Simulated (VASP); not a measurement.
# GaP (F-43m) in VASP: further runs, part 2 of 2

VASP 6.6.1.

## 4. Elastic constants, PBEsol

This run uses another cell than the first one, of 18.74 Å³/atom.

INCAR

```
PREC = Accurate ; ENCUT = 600
EDIFF = 1E-8 ; ISMEAR = 0
SIGMA = 0.01 ; LREAL = False
LASPH = True ; NELM = 60
ALGO = Normal ; ISIF = 3
LWAVE = False ; LCHARG = False
GGA = PS ; NBANDS = 16
IBRION = 6 ; NFREE = 2
POTIM = 0.015 ; NSW = 1
```

KPOINTS

```
regular mesh
0
Gamma
  8 8 8
```

POSCAR

```
GaP
1.0
    0.0000000000      2.6562080429      2.6562080429
    2.6562080429      0.0000000000      2.6562080429
    2.6562080429      2.6562080429      0.0000000000
Ga P
1 1
Direct
    0.0000000000      0.0000000000      0.0000000000
    0.7500000000      0.7500000000      0.7500000000
```

Potentials or basis: VASP PAW PBE potentials, release 64 (Ga_d, P).

Launch:

```console
$ cat potpaw_PBE.64/Ga_d/POTCAR potpaw_PBE.64/P/POTCAR > POTCAR
$ mpirun -np 1 vasp_std > vasp.out
```

OUTCAR:

```text
PREC = Accurate
   ENCUT = 600
   EDIFF = 1E-8
   ISMEAR = 0
   LREAL = False
   LASPH = True
   NELM = 60
   ISIF = 3
   GGA = PS
   IBRION = 6
   NFREE = 2
   POTIM = 0.015
   NSW = 1

 ion  position               nearest neighbor table
   1  0.000  0.000  0.000-   2 2.30   2 2.30   2 2.30   2 2.30
   2  0.750  0.750  0.750-   1 2.30   1 2.30   1 2.30   1 2.30

  LATTYP: Found a face centered cubic cell.
 ALAT       =     5.3124160858

  Lattice vectors:

 A1 = (   0.0000000000,   2.6562080429,   2.6562080429)
 A2 = (   2.6562080429,   0.0000000000,   2.6562080429)
 A3 = (   2.6562080429,   2.6562080429,   0.0000000000)

Analysis of symmetry for initial positions (statically):
=====================================================================
 Subroutine PRICEL returns:
 Original cell was already a primitive cell.

 Routine SETGRP: Setting up the symmetry group for a
 face centered cubic supercell.

 Subroutine GETGRP returns: Found 24 space group operations
 (whereof 24 operations were pure point group operations)
 out of a pool of 48 trial point group operations.

The static configuration has the point symmetry T_d .

Analysis of symmetry for dynamics (positions and initial velocities):
=====================================================================
 Subroutine PRICEL returns:
 Original cell was already a primitive cell.

[... 820 lines left out ...]
  in kB       68.7639065     68.9118412     68.9118412      0.0000000     -6.8413451      0.0000000
  external PRESSURE =      68.8625297 kB  Pullay stress =       0.0000000 kB
[... 17 lines left out ...]
  FREE ENERGIE OF THE ION-ELECTRON SYSTEM (eV)
  ---------------------------------------------------
  free  energy   TOTEN  =        -9.8649262873 eV

  energy  without entropy=       -9.8649262873  energy(sigma->0) =       -9.86492629

 INTERNAL STRAIN TENSORS FROM STRAINED CELLS
 ============================================

 INTERNAL STRAIN TENSOR FOR ION    1 for displacements in x,y,z  (eV/Angst):
          X           Y           Z          XY          YZ          ZX
  --------------------------------------------------------------------------------
  x     0.00000    -0.00000     0.00000    -0.00000   -10.68337     0.00000
  y    -0.00000     0.00000     0.00000    -0.00000     0.00000   -10.68390
  z    -0.00000    -0.00000     0.00000   -10.68297    -0.00000     0.00000

 INTERNAL STRAIN TENSORS FROM DISPLACED ATOMS
 ============================================

 INTERNAL STRAIN TENSOR FOR ION    1 for displacements in x,y,z  (eV/Angst):
          X           Y           Z          XY          YZ          ZX
  --------------------------------------------------------------------------------
  x     0.00000     0.00000     0.00000     0.00000   -10.67990     0.00000
  y     0.00000     0.00000     0.00000     0.00000     0.00000   -10.67990
  z     0.00000     0.00000     0.00000   -10.67990     0.00000     0.00000

 INTERNAL STRAIN TENSOR FOR ION    2 for displacements in x,y,z  (eV/Angst):
          X           Y           Z          XY          YZ          ZX
  --------------------------------------------------------------------------------
  x     0.00000    -0.00000    -0.00000     0.00000    10.67724     0.00000
  y    -0.00000     0.00000    -0.00000     0.00000     0.00000    10.67724
  z    -0.00000    -0.00000     0.00000    10.67724     0.00000     0.00000

 Eigenvectors and eigenvalues of the dynamical matrix
 ----------------------------------------------------

   1 f  =   11.608269 THz    72.936908 2PiTHz  387.210189 cm-1    48.007923 meV
             X         Y         Z           dx          dy          dz
      0.000000  0.000000  0.000000    -0.546199   -0.097702    0.000000
      3.984312  3.984312  3.984312     0.818939    0.146489    0.000000
[... 21 lines left out ...]
   6 f/i=    0.003564 THz     0.022395 2PiTHz    0.118892 cm-1     0.014741 meV
             X         Y         Z           dx          dy          dz
      0.000000  0.000000  0.000000    -0.588269    0.588269    0.000000
      3.984312  3.984312  3.984312    -0.392352    0.392352    0.000000

--------------------------------------------------------------------------------------------------------

 ELASTIC MODULI CONTR FROM IONIC RELAXATION (kBar)
 Direction    XX          YY          ZZ          XY          YZ          ZX
 --------------------------------------------------------------------------------
 XX          -0.0000     -0.0000     -0.0000      0.0000      0.0000      0.0000
 YY          -0.0000     -0.0000     -0.0000      0.0000      0.0000      0.0000
 ZZ          -0.0000     -0.0000     -0.0000      0.0000      0.0000      0.0000
 XY           0.0000      0.0000      0.0000   -412.1158      0.0000      0.0000
 YZ           0.0000      0.0000      0.0000      0.0000   -412.1158      0.0000
 ZX           0.0000      0.0000      0.0000      0.0000      0.0000   -412.1158
 --------------------------------------------------------------------------------

 TOTAL ELASTIC MODULI (kBar)
 Direction    XX          YY          ZZ          XY          YZ          ZX
 --------------------------------------------------------------------------------
 XX        1567.9234    823.7786    823.7786     -0.0000      0.0000      0.0000
 YY         823.7786   1567.9234    823.7786     -0.0000      0.0000     -0.0000
 ZZ         823.7786    823.7786   1567.9234      0.0000      0.0000      0.0000
 XY          -0.0000     -0.0000      0.0000    722.8813      0.0000      0.0000
 YZ           0.0000      0.0000      0.0000      0.0000    722.8813      0.0000
 ZX           0.0000     -0.0000      0.0000      0.0000      0.0000    722.8813
 --------------------------------------------------------------------------------
```

stdout:

```text
POSCAR found type information on POSCAR GaP
 POSCAR found :  2 types and       2 ions
 scaLAPACK will be used
 -----------------------------------------------------------------------------
|                                                                             |
|                                                                             |
|     You enforced a specific xc type in the INCAR file but a different       |
|     I HOPE YOU KNOW WHAT YOU ARE DOING!                                     |
[... 32 lines left out ...]
 Finite differences progress:
 bond charge predicted
 Finite differences progress:
 bond charge predicted
 Finite differences progress:
 bond charge predicted
 Finite differences progress:
 bond charge predicted
 Finite differences progress:
 bond charge predicted
 Finite differences progress:
 bond charge predicted
 Finite differences progress:
```

Run time: 25 min. Hardware: 1 thread of Intel Xeon 8259CL, shared host; peak memory 0.33 GiB.

What came out:

- Elastic constants C11, C12, C44: 164, 89, 72 GPa
- Voigt bulk modulus: 114 GPa
- Highest phonon frequency at Γ, LO-TO splitting left out: 387 cm⁻¹

Phonon frequencies in cm⁻¹ (negative: imaginary):
| q point | frequencies |
| --- | --- |
| (0.000, 0.000, 0.000) | 0 0 0 387 387 387 |

Elastic tensor in Voigt notation (GPa, in the Cartesian axes of the cell as first typed):
```
164  89  89   0   0   0
 89 164  89   0   0   0
 89  89 164   0   0   0
  0   0   0  72   0   0
  0   0   0   0  72   0
  0   0   0   0   0  72
```

Clamped-ion elastic tensor (GPa):
```
164  89  89   0   0   0
 89 164  89   0   0   0
 89  89 164   0   0   0
  0   0   0 113   0   0
  0   0   0   0 113   0
  0   0   0   0   0 113
```

Pressure term: the cell is under a pressure of 6.9 GPa, the mean of the first three numbers on OUTCAR's first "in kB" line. That line isn't among those quoted here. By convention, VASP's IBRION = 6 tables give the curvature of the energy in logarithmic strain, while the moduli and stability follow from the slopes of stress against strain. In a stressed cell the two differ by the pressure in the nine constants of the upper-left block (C11, C12, …, C33). So 6.9 GPa was added to those nine, and the others, such as C44, are unchanged. That makes C11 164 GPa in place of 157, and the Voigt bulk modulus 114 GPa in place of 107. The table in the OUTCAR excerpt is as VASP printed it.

Caveat: the cell is under stress, which shifts elastic constants; the PAW data sets were made with another functional, which shifts forces and pressure a little.

## 5. Elastic constants, PBEsol

This run uses another cell than the first one, of 19.27 Å³/atom.

INCAR

```
SYSTEM = GaP
PREC = Accurate
ENCUT = 600
EDIFF = 1E-8
ISMEAR = 0
SIGMA = 0.01
LREAL = .False.
LASPH = .True.
NELM = 100
ALGO = Normal
ISIF = 3
LWAVE = .False.
LCHARG = .False.
GGA = PS
NBANDS = 16
IBRION = 6
NFREE = 2
POTIM = 0.015
NSW = 1
```

KPOINTS

```
regular mesh
0
Gamma
  8 8 8
  0 0 0
```

POSCAR

```
GaP
1.0
    0.0000000000      2.6807906423      2.6807906423
    2.6807906423      0.0000000000      2.6807906423
    2.6807906423      2.6807906423      0.0000000000
Ga P
1 1
Direct
    0.0000000000      0.0000000000      0.0000000000
    0.7500000000      0.7500000000      0.7500000000
```

Launch:

```console
$ cat potpaw_PBE.64/Ga_d/POTCAR potpaw_PBE.64/P/POTCAR > POTCAR
$ mpirun -np 1 vasp_std > vasp.out
```

It took 22 min on 1 thread of Intel Xeon 8259CL, shared host; peak memory 0.33 GiB.

The run converged. Its results:

```yaml
Elastic_constants_C11_C12_C44: 152, 77, 71 GPa
Voigt_bulk_modulus: 102 GPa
Highest_phonon_frequency_at_Γ_LO-TO_splitting_left_out: 374 cm⁻¹
```

Phonon frequencies in cm⁻¹ (negative: imaginary):
| q point | frequencies |
| --- | --- |
| (0.000, 0.000, 0.000) | 0 0 0 374 374 374 |

Elastic tensor in Voigt notation (GPa, in the Cartesian axes of the cell as first typed):
```
152  77  77   0   0   0
 77 152  77   0   0   0
 77  77 152   0   0   0
  0   0   0  71   0   0
  0   0   0   0  71   0
  0   0   0   0   0  71
```

Clamped-ion elastic tensor (GPa):
```
152  77  77   0   0   0
 77 152  77   0   0   0
 77  77 152   0   0   0
  0   0   0 104   0   0
  0   0   0   0 104   0
  0   0   0   0   0 104
```

Pressure term: here the cell is under a pressure of 3.9 GPa, so 3.9 GPa was added to the nine constants of the upper-left block (C11, C12, …, C33). That makes C11 152 GPa in place of 148, and the Voigt bulk modulus 102 GPa in place of 98.

Caveat: the cell is under stress, which shifts elastic constants; the PAW data sets were made with another functional, which shifts forces and pressure a little.
